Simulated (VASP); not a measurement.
**TiGa2S4: single point with PBE**

Crystal: TiGa2S4.

```
Ti Ga S
1.0
     0.00000    5.19562    5.19562
     5.19562    0.00000    5.19562
     5.19562    5.19562    0.00000
Ti Ga S
2 4 8
Direct
  0.00000 0.00000 0.00000
  0.25000 0.25000 0.25000
  0.12500 0.62500 0.62500
  0.62500 0.12500 0.62500
  0.62500 0.62500 0.62500
  0.62500 0.62500 0.12500
  0.38953 0.87016 0.87016
  0.87016 0.87016 0.38953
  0.87016 0.38953 0.87016
  0.87016 0.87016 0.87016
  0.37984 0.86047 0.37984
  0.37984 0.37984 0.86047
  0.37984 0.37984 0.37984
  0.86047 0.37984 0.37984
```

| Quantity | Value |
| --- | --- |
| Program | VASP 6.6.1 |
| Task | single point |
| Functional | PBE |
| Potentials or basis | VASP PAW PBE potentials, release 64 (Ti_sv, Ga_d, S) |
| Cutoff | 500 eV |
| k mesh | 4 × 4 × 4 |
| Occupations | gaussian, width 0.1 eV |
| Spin | collinear spin |
| Starting moments | [1.0, 1.0, 0.0, 0.0, 0.0, 0.0, 0.0, 0.0, 0.0, 0.0, 0.0, 0.0, 0.0, 0.0] μB |
| Dipole correction | no |
| Further INCAR settings | ALGO = Normal; EDIFF = 1e-06; NBANDS = 79 |

The pressure is -0.5 GPa, the largest force is 0.032 eV/Å and the band gap on the k mesh is zero (filled and empty bands overlap). The net moment is 0.00 μB per cell and the valence electrons inside the program's atomic spheres are Ti 10.24; Ga 11.46; S 3.72.

Forces on the atoms (eV/Å):
```
Ti   0.000  0.000  0.000
Ti   0.000  0.000  0.000
Ga   0.000  0.000  0.000
Ga   0.000  0.000  0.000
Ga   0.000  0.000  0.000
Ga   0.000  0.000  0.000
S    0.018 -0.018 -0.018
S   -0.018 -0.018  0.018
S   -0.018  0.018 -0.018
S    0.018  0.018  0.018
S    0.018 -0.018  0.018
S    0.018  0.018 -0.018
S   -0.018 -0.018 -0.018
S   -0.018  0.018  0.018
```

Levels at points of the mesh, in eV from the Fermi level:
Spin up:
| k point | band 59 | band 60 | band 61 | band 62 | band 63 | band 64 | band 65 | band 66 |
| --- | --- | --- | --- | --- | --- | --- | --- | --- |
| (0.00, 0.00, 0.00) | -1.69 | -1.69 | -0.67 | -0.67 | -0.67 | 0.46 | 0.46 | 0.50 |
| (0.50, 0.00, 0.00) | -1.95 | -1.95 | -0.11 | -0.01 | -0.01 | 0.26 | 0.78 | 0.78 |
| (0.50, 0.50, 0.00) | -2.13 | -2.13 | -0.27 | -0.27 | 0.66 | 0.66 | 0.91 | 0.91 |
Spin down:
| k point | band 60 | band 61 | band 62 | band 63 | band 64 | band 65 |
| --- | --- | --- | --- | --- | --- | --- |
| (0.00, 0.00, 0.00) | -1.69 | -0.67 | -0.67 | -0.67 | 0.46 | 0.46 |
| (0.50, 0.00, 0.00) | -1.95 | -0.11 | -0.01 | -0.01 | 0.26 | 0.78 |
| (0.50, 0.50, 0.00) | -2.13 | -0.27 | -0.27 | 0.66 | 0.66 | 0.91 |

Wall time 11 min on 1 thread of Intel Xeon 8259CL, on a shared host, peak memory 0.66 GiB.
